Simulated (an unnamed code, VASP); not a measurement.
ScIn3As in VASP and in the unnamed code

```
CELL_PARAMETERS angstrom
5.11383 0.00000 0.00000
0.00000 5.11383 0.00000
0.00000 0.00000 5.36894
ATOMIC_POSITIONS crystal
Sc 0.50000 0.50000 0.00804
In 0.50000 0.00000 0.30137
In 0.00000 0.50000 0.30137
In 0.00000 0.00000 0.86422
As 0.50000 0.50000 0.52208
```

Alike in both runs: functional PBE; k mesh 6 × 6 × 6; occupations gaussian, width 0.1 eV; no spin polarisation.

The unnamed code relaxed the structure, and its values are those at the end. VASP's run is a single point on that final structure, the one shown.

```csv
,VASP,unnamed code
version,VASP 6.6.1,unnamed code
potentials or method,"VASP PAW PBE potentials, release 64 (Sc_sv, In_d, As)","scalar-relativistic, plane waves, PAW"
plane-wave cutoff (eV),520,420
valence electrons in the cell,55,65
```

|  | VASP | unnamed code | unnamed code less VASP |
| --- | --- | --- | --- |
| gap on the k mesh at the Fermi level (eV) | none | none | - |
| pressure (GPa) | 0.0 | 0.0 | -0.05 |

A gap of «none» marks a metal or a gap that the smearing closes. The functional is the same, so the differences come from potentials, cutoffs and numerics. VASP's potentials hold 55 valence electrons a cell and the unnamed code's 65, so a difference there can come from the potentials and not from the codes.

Time and hardware:

|  | VASP | unnamed code |
| --- | --- | --- |
| wall time | not given | 278 s |
| run on | 1 core | 1 thread |
| processor | virtual AMD Turin | Intel Xeon at 2.5 GHz (Skylake/Cascade Lake) |
| launch command | `mpirun -np 1 vasp_std > vasp.out` | `dft run input.yaml --threads 1 --pin off --max-ram 2560MiB --backend cpu --events-out ev --progress --plain --runs-dir out` |

Each run was timed once on a host shared with other jobs, which can slow it. The unnamed code's time covers its whole relaxation, of 8 steps. The unnamed code was a development build.
